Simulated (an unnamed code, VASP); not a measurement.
## TaO2 in VASP and in the unnamed code

```
Ta O
1.0
     3.08400    0.00000    0.00000
    -1.54200    2.67082    0.00000
     0.00000    0.00000   32.00000
Ta O
1 2
Direct
  0.00000 0.00000 0.50000
  0.33333 0.66667 0.53408
  0.33333 0.66667 0.46592
```

Alike in both runs: task single point; functional PBE; dispersion D3(BJ); k mesh 18 × 18 × 1; occupations gaussian, width 0.1 eV; no spin polarisation.

|  | VASP | unnamed code |
| --- | --- | --- |
| version | VASP 6.6.1 | unnamed code |
| potentials or method | VASP PAW PBE potentials, release 64 (Ta_pv, O), cutoff 520 eV | scalar-relativistic, plane waves, PAW |
| valence electrons in the cell | 23 | 25 |

```csv
,VASP,unnamed code,unnamed code less VASP
gap on the k mesh at the Fermi level (eV),none,none,-
rms of the force components (eV/Å),1.068,1.032,-0.0359
```

Atom by atom the forces differ by 0.036 eV/Å (rms over components). A gap of «none» marks a metal or a gap that the smearing closes. VASP's potentials hold 23 valence electrons a cell and the unnamed code's 25, so a difference there can come from the potentials and not from the codes.

Spin-orbit coupling is off throughout.

Cost of the runs:

|  | VASP | unnamed code |
| --- | --- | --- |
| wall time | not given | 13 s |
| run on | 1 core | 1 thread |
| processor | Intel Xeon 8259CL | Arm Neoverse V2 |
| launch command | `mpirun -np 1 vasp_std > vasp.out` | `dft run input.yaml --threads 1 --pin off --max-ram 3072MiB --backend cpu --events-out ev --progress --plain --runs-dir out` |

Each time is that of a single run on a shared host, so it is rough. A time includes anything else that the run computed. The unnamed code was a development build.
